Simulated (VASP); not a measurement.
A run of VASP 6.6.1 is set up as follows.

File INCAR:

```
ALGO = Normal ; EDIFF = 1E-7
ENCUT = 520 ; GGA = PE
ISIF = 2 ; ISMEAR = 0
LASPH = T ; LCHARG = F
LREAL = Auto ; LWAVE = F
NBANDS = 42 ; NELECT = 56.0
NELM = 100 ; PREC = Accurate
SIGMA = 0.05
```

The input KPOINTS:

```
k-points
0
Gamma
  6 6 6
```

File POSCAR:

```
B8N7
1.0
   -1.2770455854     -2.2119078376     -4.2240394007
   -1.2770455854     -2.2119078376      4.2240394007
   -2.5540911709      4.4238156750      0.0000000000
B N
8 7
Direct
    0.6667526990      0.6665806343      0.8333333333
    0.6667526990      0.6665806343      0.3333333333
    0.1667526990      0.1665806343      0.8333333333
    0.1667526990      0.1665806343      0.3333333333
    0.0834193657      0.5832473010      0.1666666667
    0.0834193657      0.5832473010      0.6666666667
    0.5834193657      0.0832473010      0.1666666667
    0.5834193657      0.0832473010      0.6666666667
    0.6958461934      0.3210182581      0.1917161129
    0.3540806343      0.9792526990      0.8333333333
    0.3540806343      0.9792526990      0.3333333333
    0.2707473010      0.3959193657      0.1666666667
    0.2707473010      0.3959193657      0.6666666667
    0.7707473010      0.8959193657      0.1666666667
    0.7707473010      0.8959193657      0.6666666667
```

Potentials or basis: VASP PAW PBE potentials, release 64 (B, N).

Launch:

```console
$ cat potpaw_PBE.64/B/POTCAR potpaw_PBE.64/N/POTCAR > POTCAR
$ mpirun -np 1 vasp_std > vasp.out
```

Task: Predict the largest force.

Result: 64.862 eV/Å.

Forces in eV/Å, atoms in the order of the input:
```
B    -0.405  -0.229   3.385
B     1.850  -0.258   1.536
B     0.241   0.332   1.181
B     0.294  -0.154   0.448
B    -0.425   0.655  -2.144
B    -1.978   0.430  -2.936
B    29.615  39.793 -32.256
B     2.671   0.303  -1.780
N   -38.010 -42.366  31.102
N     3.824  -1.732   2.066
N     0.965   2.391   1.057
N     0.956   0.346   2.249
N     0.175   0.072   0.786
N     0.677   0.374  -3.357
N    -0.450   0.041  -1.339
```

Caveat: the cell carries a net charge on a neutralising background, which shifts energy and pressure; the cell differs from its parent crystal (atoms taken out, atom 9 moved -0.125 of the way to it and +0.700 Å across, host rigid); atoms lie so close that the PAW spheres overlap strongly, which falsifies energies and pressures.

The PBE single point behind this (15 atoms in its input) needed 39 min of wall time on one MPI rank of Intel Xeon 8259CL. The machine was shared with other jobs.
